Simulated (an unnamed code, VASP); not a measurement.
# Mg3Sb2 in VASP and in the unnamed code

File INCAR:

```
PREC     = Accurate       # precision mode
ENCUT    = 600            # plane-wave cutoff, eV
EDIFF    = 1E-7           # SCF threshold, eV
ISMEAR   = 0              # smearing method
SIGMA    = 0.01           # smearing width, eV
LREAL    = False          # projectors in reciprocal space
LASPH    = True           # aspherical terms in the spheres
NELM     = 120            # most SCF steps
ALGO     = Normal         # electronic algorithm
ISIF     = 3              # what is computed and relaxed
LWAVE    = False          # write WAVECAR
LCHARG   = False          # write CHGCAR
GGA      = PE             # functional
IBRION   = 2              # ionic algorithm
NSW      = 100            # ionic steps
EDIFFG   = -0.005         # ionic threshold
GGA_COMPAT= False        
NELMIN   = 4
```

File KPOINTS:

```
regular mesh
0
Gamma
  12 12 6
```

File POSCAR:

```
Mg3Sb2
1.0
    4.5820006928      0.0000000000      0.0000000000
   -2.2910003464      3.9681290001      0.0000000000
    0.0000000000      0.0000000000      7.2440000000
Mg Sb
3 2
Direct
    0.3333333333      0.6666666667      0.6300000000
    0.6666666667      0.3333333333      0.3700000000
    0.0000000000      0.0000000000      0.0000000000
    0.3333333333      0.6666666667      0.2350000000
    0.6666666667      0.3333333333      0.7650000000
```

Input for the unnamed code:

```yaml
crystal:
  lattice:
    - [4.5820006928, 0.0, 0.0]
    - [-2.2910003464, 3.9681290001, 0.0]
    - [0.0, 0.0, 7.244]
  atoms:
    - { symbol: Mg, position: [0.3333333333, 0.6666666667, 0.63] }
    - { symbol: Mg, position: [0.6666666667, 0.3333333333, 0.37] }
    - { symbol: Mg, position: [0.0, 0.0, 0.0] }
    - { symbol: Sb, position: [0.3333333333, 0.6666666667, 0.235] }
    - { symbol: Sb, position: [0.6666666667, 0.3333333333, 0.765] }
basis:
  ecutwfc: 420
kpoints:
  mp_grid: { grid: [12, 12, 6] }
hamiltonian:
  xc: pbe
scf:
  occupations: { method: gaussian, width: 0.01 }
output:
  forces: true
  stress: true
  eigenvalues: true
  write_density: true
  write_potential: true
  elf: true
  volumetric_format: npy
relax:
  adjacent_minimum: "off"
  f_tol: 0.005
  max_steps: 80
  cell: { stress_tol: 0.05 }
```

Alike in both runs: task relaxation of cell and atoms; functional PBE; k mesh 12 × 12 × 6; occupations gaussian, width 0.01 eV; no spin polarisation.

```csv
,VASP,unnamed code
version,VASP 6.6.1,unnamed code
potentials or method,"VASP PAW PBE potentials, release 64 (Mg, Sb)","scalar-relativistic, plane waves, PAW"
plane-wave cutoff (eV),600,420
valence electrons in the cell,16,60
```

The unnamed code gave:

| Property | Result |
| --- | --- |
| gap on the k mesh at the Fermi level, each at its own relaxed structure (eV) | 0.11 |
| relaxed volume (Å³/atom) | 26.59 |
| relaxed length of the cell vector where the two differ most in proportion (Å) | 4.594 |

**Question.** What did VASP give for the same quantities?

**Answer.** gap on the k mesh at the Fermi level, each at its own relaxed structure (eV): 0.08; relaxed volume (Å³/atom): 26.61; relaxed length of the cell vector where the two differ most in proportion (Å): 4.595.

VASP's potentials hold 16 valence electrons a cell and the unnamed code's 60, so a difference there can come from the potentials and not from the codes.

Spin-orbit coupling is off throughout.

Time and hardware:

- unnamed code: 150 s of wall time on 1 thread of an Arm Neoverse V1, started by `dft run input.yaml --threads 1 --pin off --max-ram 2560MiB --backend cpu --events-out ev --progress --plain --runs-dir out`.

Each run was timed once on a host shared with other jobs, which can slow it. The unnamed code's time covers its whole relaxation, of 5 steps. The unnamed code was a development build.
